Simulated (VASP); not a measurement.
CdSe: relaxation of shape and atoms at fixed volume with PBE

The system is CdSe.

```
CELL_PARAMETERS angstrom
4.29320 0.00000 0.00000
-2.14660 3.71802 0.00000
0.00000 0.00000 7.00828
ATOMIC_POSITIONS crystal
Cd 0.33333 0.66667 0.00464
Cd 0.66667 0.33333 0.50464
Se 0.33333 0.66667 0.38036
Se 0.66667 0.33333 0.88036
```

```json
{
 "Program": "VASP 6.6.1",
 "Task": "relaxation of shape and atoms at fixed volume",
 "Functional": "PBE",
 "Potentials or basis": "VASP PAW PBE potentials, release 64 (Cd, Se)",
 "Cutoff": "500 eV",
 "k mesh": "9 × 9 × 6",
 "Occupations": "gaussian, width 0.02 eV",
 "Spin": "no spin polarisation",
 "Dipole correction": "no",
 "Further INCAR settings": "ALGO = Normal; EDIFF = 1e-07; IBRION = 2; EDIFFG = -0.01; NSW = 50; ISIF = 4"
}
```

The pressure after relaxing is 3.5 GPa. The largest force after relaxing is 0.007 eV/Å and the band gap on the k mesh is 0.68 eV.

Forces in eV/Å, atoms in the order of the input:
```
Cd   0.000  0.000  0.007
Cd   0.000  0.000  0.007
Se   0.000  0.000 -0.007
Se   0.000  0.000 -0.007
```

Final structure:
```
Cd Se
1.0
     4.29320    0.00000    0.00000
    -2.14660    3.71802    0.00000
     0.00000    0.00000    7.00828
Cd Se
2 2
Direct
  0.33333 0.66667 0.00464
  0.66667 0.33333 0.50464
  0.33333 0.66667 0.38036
  0.66667 0.33333 0.88036
```

Levels at points of the mesh, in eV from the valence-band top:
```tsv
k point	band 16	band 17	band 18	band 19	band 20	band 21
(0.00, 0.00, 0.00)	-0.05	0.00	0.00	0.68	2.21	5.86
(0.00, 0.00, 0.50)	-0.40	-0.40	-0.40	2.39	2.39	5.86
```

It took 4.1 min on 1 thread of Oxide Virtual Turin-like Processor, on a shared host, peak memory 0.25 GiB.

Caveat: the relaxation stopped at its first step, so nothing moved; semilocal functionals underestimate gaps, and a narrow one can read as zero.
